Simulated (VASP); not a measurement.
Input of a VASP 6.6.1 run:

File INCAR:

```
SYSTEM = BIr12
ALGO = Normal ; EDIFF = 1E-6
ENCUT = 420 ; GGA = PE
GGA_COMPAT = .FALSE. ; ISIF = 2
ISMEAR = 0 ; LASPH = .TRUE.
LCHARG = .FALSE. ; LREAL = .FALSE.
LWAVE = .FALSE. ; NBANDS = 116
NELM = 120 ; NELMDL = -8
PREC = Accurate ; SIGMA = 0.05
```

Contents of KPOINTS:

```
k-points
0
G
  4 4 1
  0 0 0
```

File POSCAR:

```
BIr12
1.0
    5.4305800000      0.0000000000      0.0000000000
    2.7152900000      4.7030200000      0.0000000000
    0.0000000000      0.0000000000     15.4340500000
Ir B
12 1
Direct
    0.1666666312      0.1666667375      0.0647918077
    0.6666666312      0.1666667375      0.0647918077
    0.1666666312      0.6666667375      0.0647918077
    0.6666666312      0.6666667375      0.0647918077
   -0.1620029696      0.3295799295      0.2094048549
    0.3329029004      0.3335633274      0.2066249623
   -0.1620134154      0.8324682863      0.2095271170
    0.3395855707      0.8301910262      0.2042434099
    0.0256779933     -0.0128124056      0.3533150404
    0.5256987864     -0.0003293628      0.3550933164
    0.0158990492      0.4920266127      0.3490483055
    0.5258088362      0.4745080820      0.3550927981
    0.4521741345      0.7737538858      0.4390116010
```

Potentials or basis: VASP PAW PBE potentials, release 64 (Ir_sv_GW, B).

Run with:

```sh
$ cat potpaw_PBE.64/Ir_sv_GW/POTCAR potpaw_PBE.64/B/POTCAR > POTCAR
$ mpirun -np 1 vasp_std > vasp.out
```

Problem. Estimate the band gap on the k mesh.

Solution. Zero (an odd number of electrons rules out a gap without spin polarisation).

Problem. What does it give for the largest force?

Solution. 0.822 eV/Å.

Forces in eV/Å, atoms in the order of the input:
```
Ir  -0.013 -0.170 -0.067
Ir   0.103 -0.063 -0.016
Ir   0.138  0.098 -0.064
Ir  -0.065  0.041  0.162
Ir   0.048 -0.024  0.017
Ir   0.046 -0.027 -0.004
Ir   0.044 -0.029  0.004
Ir   0.037 -0.021  0.046
Ir   0.090 -0.053  0.186
Ir   0.109 -0.032 -0.042
Ir   0.080 -0.047 -0.022
Ir   0.079 -0.083 -0.053
B   -0.697  0.411 -0.148
```

Caveat: there is no dipole correction, which matters where the two faces differ; spin-orbit coupling is left out, which moves the levels of the heavy elements.

Time and hardware: the PBE single point behind this (13 atoms in its input) took 24 min of wall time on one MPI rank of Intel Xeon Platinum 8375C (Ice Lake). The host was shared with other jobs, which can slow a run.
